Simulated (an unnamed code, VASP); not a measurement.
# One calculation of Li2Au, two programs

File INCAR:

```
SYSTEM = Li2Au
PREC = Accurate ; ENCUT = 600
EDIFF = 1E-6 ; ISMEAR = 0
SIGMA = 0.1 ; LREAL = .FALSE.
LASPH = .TRUE. ; NELM = 80
ALGO = Fast ; ISIF = 3
LWAVE = .FALSE. ; LCHARG = .FALSE.
GGA = PE ; IBRION = 2
NSW = 100 ; EDIFFG = -0.01
```

The input KPOINTS:

```
Automatic mesh
0
G
  10 10 10
  0 0 0
```

The input POSCAR:

```
Li2Au
1.0
    0.0000000000      3.5040565957      3.5040565957
    3.5040565957      0.0000000000      3.5040565957
    3.5040565957      3.5040565957      0.0000000000
Li Au
4 2
Direct
    0.6250000000      0.6250000000      0.6250000000
    0.1250000000      0.6250000000      0.6250000000
    0.6250000000      0.6250000000      0.1250000000
    0.6250000000      0.1250000000      0.6250000000
    0.0000000000      0.0000000000      0.0000000000
    0.2500000000      0.2500000000      0.2500000000
```

Input for the unnamed code:

```yaml
crystal:
  lattice:
    - [0.0, 3.5040565957, 3.5040565957]
    - [3.5040565957, 0.0, 3.5040565957]
    - [3.5040565957, 3.5040565957, 0.0]
  atoms:
    - { symbol: Li, position: [0.625, 0.625, 0.625] }
    - { symbol: Li, position: [0.125, 0.625, 0.625] }
    - { symbol: Li, position: [0.625, 0.625, 0.125] }
    - { symbol: Li, position: [0.625, 0.125, 0.625] }
    - { symbol: Au, position: [0.0, 0.0, 0.0] }
    - { symbol: Au, position: [0.25, 0.25, 0.25] }
basis:
  ecutwfc: 420
kpoints:
  mp_grid: { grid: [10, 10, 10] }
hamiltonian:
  xc: pbe
scf:
  occupations: { method: gaussian, width: 0.1 }
output:
  forces: true
  stress: true
  eigenvalues: true
relax:
  adjacent_minimum: "off"
  f_tol: 0.01
  max_steps: 80
  cell: { stress_tol: 0.05 }
```

Alike in both runs: task relaxation of cell and atoms; functional PBE; k mesh 10 × 10 × 10; occupations gaussian, width 0.1 eV; no spin polarisation.

|  | VASP | unnamed code |
| --- | --- | --- |
| version | VASP 6.6.1 | unnamed code |
| potentials or method | VASP PAW PBE potentials, release 64 (Li_sv, Au) | scalar-relativistic, plane waves, PAW |
| plane-wave cutoff (eV) | 600 | 420 |
| valence electrons in the cell | 34 | 50 |

```tsv
	VASP	unnamed code	unnamed code less VASP
gap on the k mesh at the Fermi level, each at its own relaxed structure (eV)	none	none	-
relaxed volume (Å³/atom)	14.44	14.46	+0.020
relaxed length of the cell vector where the two differ most in proportion (Å)	4.966	4.969	+0.0023
```

A gap of «none» marks a metal or a gap that the smearing closes. VASP's potentials hold 34 valence electrons a cell and the unnamed code's 50, so a difference there can come from the potentials and not from the codes.

Spin-orbit coupling is off throughout. Noted on VASP's run: the cutoff is under 1.25 times that of the potentials, so the pressure is a little rough.

Time and hardware:

|  | unnamed code | VASP |
| --- | --- | --- |
| wall time | 24 s | not given |
| run on | 1 thread | 1 core |
| processor | Intel Xeon Platinum 8375C (Ice Lake) | virtual AMD Turin |
| launch command | `dft run input.yaml --threads 1 --pin off --max-ram 2560MiB --backend cpu --events-out ev --progress --plain --runs-dir out` | `mpirun -np 1 vasp_std > vasp.out` |

Each time is that of a single run on a host shared with other jobs, which can slow it. The unnamed code's time covers its whole relaxation, of 4 steps. The unnamed code was a development build. These times show the scale of the cost.
